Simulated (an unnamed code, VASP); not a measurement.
## Two plane-wave programs on Ca

```
Ca
1.0
     0.00000    2.92745    2.92745
     2.92745    0.00000    2.92745
     2.92745    2.92745    0.00000
Ca
1
Direct
  0.00000 0.00000 0.00000
```

Change from the starting cell: volume scaled by 1.15.

Alike in both runs: functional PBE; k mesh 8 × 8 × 8; occupations methfessel-paxton of order 1, width 0.2 eV; no spin polarisation.

|  | VASP | unnamed code |
| --- | --- | --- |
| version | VASP 6.6.1 | unnamed code |
| potentials or method | VASP PAW PBE potentials, release 64 (Ca_sv) | unnamed-code PAW |
| plane-wave cutoff (eV) | 520 | 420 |
| valence electrons in the cell | 10 | 10 |
| task | single point | band structure |

|  | VASP | unnamed code | unnamed code less VASP |
| --- | --- | --- | --- |
| gap on the k mesh at the Fermi level (eV) | none | none | - |
| pressure (GPa) | -2.2 | -2.2 | 0.00 |

A gap of «none» marks a metal or a gap that the smearing closes.

How long it took:

|  | VASP | unnamed code |
| --- | --- | --- |
| wall time | not given | 3.3 s |
| run on | 1 core | 1 thread |
| processor | Intel Xeon Platinum 8488C (Sapphire Rapids) | Intel Xeon at 2.3 GHz |
| launch command | `mpirun -np 1 vasp_std > vasp.out` | `dft run input.yaml --threads 1 --pin off --max-ram 3584MiB --backend cpu --events-out ev --progress --plain --runs-dir out` |

Each time is that of a single run on a shared host, so it is rough. A run may also have computed things that aren't shown. The unnamed code was a development build. These times show the scale of the cost.
